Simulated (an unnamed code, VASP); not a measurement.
Te: VASP beside the unnamed code

Contents of INCAR:

```
PREC = Accurate
ENCUT = 520
EDIFF = 1E-6
ISMEAR = -1
SIGMA = 0.1
LREAL = F
LASPH = T
NELM = 60
ALGO = Normal
ISIF = 2
LWAVE = F
LCHARG = T
GGA = PE
LELF = T
LVHAR = T
NBANDS = 9
```

Contents of KPOINTS:

```
Automatic mesh
0
Gamma
  18 18 18
```

Contents of POSCAR:

```
Te
1.0
    0.0000000000      2.3530469395      2.3530469395
    2.3530469395      0.0000000000      2.3530469395
    2.3530469395      2.3530469395      0.0000000000
Te
1
Direct
    0.0000000000      0.0000000000      0.0000000000
```

Input for the unnamed code:

```yaml
crystal:
  lattice:
    - [0.0, 2.3530469395, 2.3530469395]
    - [2.3530469395, 0.0, 2.3530469395]
    - [2.3530469395, 2.3530469395, 0.0]
  atoms:
    - { symbol: Te, position: [0.0, 0.0, 0.0] }
hamiltonian:
  xc: pbe
  pseudopotentials:
    kind: paw
    paw:
      Te: "pseudopotentials/Te.paw"
basis:
  ecutwfc: 420
  fft_grid_basis: typed
kpoints:
  mp_grid: { grid: [18, 18, 18], shift: [0, 0, 0] }
magnetization:
  spin_polarized: false
scf:
  occupations: { method: fermi_dirac, width: 0.1 }
output:
  stress: true
```

Alike in both runs: task single point; functional PBE; k mesh 18 × 18 × 18; occupations fermi-dirac, width 0.1 eV; no spin polarisation.

|  | VASP | unnamed code |
| --- | --- | --- |
| version | VASP 6.6.1 | unnamed code |
| potentials or method | VASP PAW PBE potentials, release 64 (Te) | plane waves (420 eV) with PAW, scalar-relativistic |
| plane-wave cutoff (eV) | 520 | 420 |
| valence electrons in the cell | 6 | 16 |

The unnamed code gave:

```
pressure (GPa) : 5.4
```

Problem. Which values does VASP return?

Solution. Pressure (GPa): 5.3.

With one functional, cell and mesh, what is left measures potentials, basis and numerics. VASP's potentials hold 6 valence electrons a cell and the unnamed code's 16, so a difference there can come from the potentials and not from the codes.

Spin-orbit coupling is off throughout.
